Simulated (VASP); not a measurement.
A run of VASP 6.6.1 is set up as follows.

INCAR

```
  ALGO = Normal
  EDIFF = 1E-6
  ENCUT = 520
  GGA = PE
  ISIF = 2
  ISMEAR = 0
  LASPH = True
  LCHARG = False
  LREAL = False
  LWAVE = False
  NBANDS = 19
  NELM = 60
  PREC = Accurate
  SIGMA = 0.1
```

File KPOINTS:

```
k-points
0
Gamma
  6 6 4
```

POSCAR

```
SiB4C
1.0
    3.1560375600      0.0000000000      0.0000000000
    0.0000000000      3.1560375600      0.0000000000
    0.0000000000      0.0000000000      5.2883065800
Si B C
1 4 1
Direct
    0.0000000000      0.0000000000      0.0000000000
    0.0000000000      0.0000000000      0.5993260100
    0.5000000000      0.5000000000      0.0993470000
    0.5000000000      0.5000000000      0.9006530000
    0.0000000000      0.0000000000      0.4006739900
    0.5000000000      0.5000000000      0.5000000000
```

Potentials or basis: VASP PAW PBE potentials, release 64 (Si, B, C).

Run with:

```console
$ cat potpaw_PBE.64/Si/POTCAR potpaw_PBE.64/B/POTCAR potpaw_PBE.64/C/POTCAR > POTCAR
$ mpirun -np 1 vasp_std > vasp.out
```

Q: What does it give for the pressure?

A: 82.9 GPa.

Q: Estimate the band gap on the k mesh.

A: Zero (bands 10 and 11 overlap by 0.66 eV).

Q: Estimate the largest force.

A: 49.462 eV/Å.

Forces in eV/Å, atoms in the order of the input:
```
Si    0.000   0.000   0.000
B     0.000   0.000  49.462
B     0.000   0.000  46.876
B     0.000   0.000 -46.876
B     0.000   0.000 -49.462
C     0.000   0.000   0.000
```

Caveat: atoms lie so close that the PAW spheres overlap strongly, which falsifies energies and pressures; the stress differs along the axes, from 2 to 244 GPa; forces of over 1 eV/Å act on the atoms, so gaps and moduli don't describe the material at rest.

Time and hardware: the PBE single point behind this (6 atoms in its input) took 9.5 s on one MPI rank of Intel Xeon 6975P-C (Granite Rapids). The host was shared with other jobs.
